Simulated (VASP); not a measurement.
LaTl, 2 atoms in the cell. It takes space group Pm-3m (No. 221, cubic). Conventional cell: a = 3.988 Å, b = 3.988 Å, c = 3.988 Å, α = 90.00°, β = 90.00°, γ = 90.00°. Within 4.5 Å of La (site symmetry m-3m) lie 8 Tl at 3.45 Å and 6 La at 3.99 Å. Tl (site symmetry m-3m) has 8 La at 3.45 Å and 6 Tl at 3.99 Å within 4.5 Å. 

* Program: VASP 6.6.1
* Task: relaxation of cell and atoms
* Functional: PBEsol
* Potentials or basis: VASP PAW PBE potentials, release 64 (La, Tl_d)
* Cutoff: 500 eV
* k mesh: 8 × 8 × 8
* Occupations: fermi-dirac, width 0.05 eV
* Spin: no spin polarisation
* Dipole correction: no
* Further INCAR settings: ALGO = Normal; EDIFF = 1e-07; IBRION = 2; EDIFFG = -0.005; NSW = 100; ISIF = 3

Potentials or basis: VASP PAW PBE potentials, release 64 (La, Tl_d).

Run with:

```sh
$ cat potpaw_PBE.64/La/POTCAR potpaw_PBE.64/Tl_d/POTCAR > POTCAR
$ mpirun -np 1 vasp_std > vasp.out
```

Hardware: 1 thread of Intel Xeon 8481C, with other jobs on the host.

How long does it take, and how much memory?

It took 2.9 min on 1 thread of Intel Xeon 8481C, on a shared host, peak memory 0.2 GiB. Counts: scf iterations 39, k points 35, ion steps 3.
